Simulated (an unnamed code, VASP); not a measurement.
# Two plane-wave programs on CdInO4

File INCAR:

```
SYSTEM = CdInO4
  PREC = Accurate
  ENCUT = 600
  EDIFF = 1E-6
  ISMEAR = 0
  SIGMA = 0.1
  LREAL = .False.
  LASPH = .True.
  NELM = 60
  ALGO = Normal
  ISIF = 3
  LWAVE = .False.
  LCHARG = .False.
  GGA = PE
  IBRION = 2
  NSW = 100
  EDIFFG = -0.01
```

Contents of KPOINTS:

```
regular mesh
0
Gamma
  10 10 6
  0 0 0
```

POSCAR

```
CdInO4
1.0
    4.0598980445      0.0000000000      0.0000000000
    0.0000000000      4.0598980445      0.0000000000
    0.0000000000      0.0000000000      6.0331228475
Cd In O
1 1 4
Direct
    0.5000000000      0.5000000000      0.5000000000
    0.0000000000      0.0000000000      0.0000000000
    0.0000000000      0.0000000000      0.6158829932
    0.5000000000      0.0000000000      0.0000000000
    0.0000000000      0.5000000000      0.0000000000
    0.0000000000      0.0000000000      0.3841170068
```

Input for the unnamed code:

```yaml
crystal:
  lattice:
    - [4.0598980445, 0.0, 0.0]
    - [0.0, 4.0598980445, 0.0]
    - [0.0, 0.0, 6.0331228475]
  atoms:
    - { symbol: Cd, position: [0.5, 0.5, 0.5] }
    - { symbol: In, position: [0.0, 0.0, 0.0] }
    - { symbol: O, position: [0.0, 0.0, 0.6158829932] }
    - { symbol: O, position: [0.5, 0.0, 0.0] }
    - { symbol: O, position: [0.0, 0.5, 0.0] }
    - { symbol: O, position: [0.0, 0.0, 0.3841170068] }
basis:
  ecutwfc: 420
kpoints:
  mp_grid: { grid: [10, 10, 6] }
hamiltonian:
  xc: pbe
scf:
  occupations: { method: gaussian, width: 0.1 }
output:
  forces: true
  stress: true
  eigenvalues: true
  write_density: true
  write_potential: true
  elf: true
  volumetric_format: npy
relax:
  adjacent_minimum: "off"
  f_tol: 0.01
  max_steps: 80
  cell: { stress_tol: 0.05 }
```

Alike in both runs: task relaxation of cell and atoms; functional PBE; k mesh 10 × 10 × 6; occupations gaussian, width 0.1 eV; no spin polarisation.

|  | VASP | unnamed code |
| --- | --- | --- |
| version | VASP 6.6.1 | unnamed code |
| potentials or method | VASP PAW PBE potentials, release 64 (Cd, In_d, O) | scalar-relativistic, plane waves, PAW |
| plane-wave cutoff (eV) | 600 | 420 |
| valence electrons in the cell | 49 | 57 |

The unnamed code gave:

- gap on the k mesh at the Fermi level, each at its own relaxed structure (eV): none
- relaxed volume (Å³/atom): 16.43
- relaxed length of the cell vector where the two differ most in proportion (Å): 6.071

Question: What did VASP give for the same quantities?

Answer: gap on the k mesh at the Fermi level, each at its own relaxed structure (eV): none; relaxed volume (Å³/atom): 16.40; relaxed length of the cell vector where the two differ most in proportion (Å): 6.060.

A gap of «none» marks a metal or a gap that the smearing closes. VASP's potentials hold 49 valence electrons a cell and the unnamed code's 57, so a difference there can come from the potentials and not from the codes.

Run times:

- unnamed code: 95 s of wall time on 1 thread of an Arm Neoverse V2, started by `dft run input.yaml --threads 1 --pin off --max-ram 2048MiB --backend cpu --events-out ev --progress --plain --runs-dir out`.

Each run was timed once on a shared host, so it is rough. The unnamed code's time covers its whole relaxation, of 6 steps. The unnamed code was a development build. These times show the scale of the cost.
